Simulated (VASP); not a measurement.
## HfN: single point with PBE

Crystal: HfN.

```xyz
2
Lattice="0.0000 2.2472 2.2472 2.2472 0.0000 2.2472 2.2472 2.2472 0.0000" Properties=species:S:1:pos:R:3 pbc="T T T"
Hf    0.0000    0.0000    0.0000
N     2.2472    2.2472    2.2472
```

```
Program             : VASP 6.6.1
Task                : single point
Functional          : PBE
Potentials or basis : VASP PAW PBE potentials, release 64 (Hf_pv, N)
Cutoff              : 600 eV
k mesh              : 13 × 13 × 13
Occupations         : methfessel-paxton, width 0.1 eV
Spin                : no spin polarisation
```

```
Pressure               : 7.5 GPa
Band gap on the k mesh : zero (an odd number of electrons rules out a gap without spin polarisation)
```

Levels at points of the mesh, in eV from the Fermi level:
| k point | band 6 | band 7 | band 8 | band 9 | band 10 | band 11 |
| --- | --- | --- | --- | --- | --- | --- |
| (0.00, 0.00, 0.00) | -3.13 | -3.13 | -0.44 | -0.44 | -0.44 | 1.86 |

Wall time 27 s on 1 thread of Intel Xeon 8481C (shared host), peak memory 0.18 GiB.

Caveat: the cell stands under pressure; spin-orbit coupling is left out, which moves the levels of the heavy elements; an odd number of electrons without spin polarisation forces a metal; a magnetic or distorted state may lie lower.
